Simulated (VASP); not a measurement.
Write the native input for VASP 6.6.1 that does the following.

| Quantity | Value |
| --- | --- |
| Task | single point |
| Functional | PBEsol |
| Potentials or basis | VASP PAW PBE potentials, release 64 (B, As) |
| Cutoff | 420 eV |
| k mesh | 12 × 12 × 1 |
| Occupations | gaussian, width 0.04 eV |
| Spin | no spin polarisation |
| Dipole correction | yes |
| Further INCAR settings | ALGO = Normal; EDIFF = 1e-06; NBANDS = 11; NELMDL = -8 |

The structure of BAs lies in POSCAR:

```
BAs
1.0
    3.4109883559      0.0000000000      0.0000000000
   -1.7054941779      2.9540025682      0.0000000000
    0.0000000000      0.0000000000     21.8400000000
B As
1 1
Direct
    0.3333333333      0.6666666667      0.6624668222
    0.0000000000      0.0000000000      0.6601753292
```

The input as run:

INCAR

```
PREC = Accurate
ENCUT = 420
EDIFF = 1E-6
ISMEAR = 0
SIGMA = 0.04
LREAL = False
LASPH = True
NELM = 120
ALGO = Normal
ISIF = 2
LWAVE = False
LCHARG = True
LDIPOL = True
IDIPOL = 3
DIPOL = 0.5 0.5 0.661
GGA = PS
LELF = True
LVHAR = True
LVACPOTAV = True
NBANDS = 11
GGA_COMPAT = False
NELMDL = -8
```

KPOINTS

```
Automatic mesh
0
Gamma
  12 12 1
```

Potentials or basis: VASP PAW PBE potentials, release 64 (B, As).

Launch:

```console
$ cat potpaw_PBE.64/B/POTCAR potpaw_PBE.64/As/POTCAR > POTCAR
$ mpirun -np 1 vasp_std > vasp.out
```

It gave:

```json
{"Largest force": "0.072 eV/Å", "Band gap on the k mesh": "0.77 eV"}
```

Caveat: semilocal functionals underestimate gaps, and a narrow one can read as zero; the PAW data sets were made with another functional, which shifts forces and pressure a little.

Wall time 100 s on 1 thread of Intel(R) Xeon(R) Processor (Emerald Rapids), with other jobs on the host, peak memory 0.27 GiB.
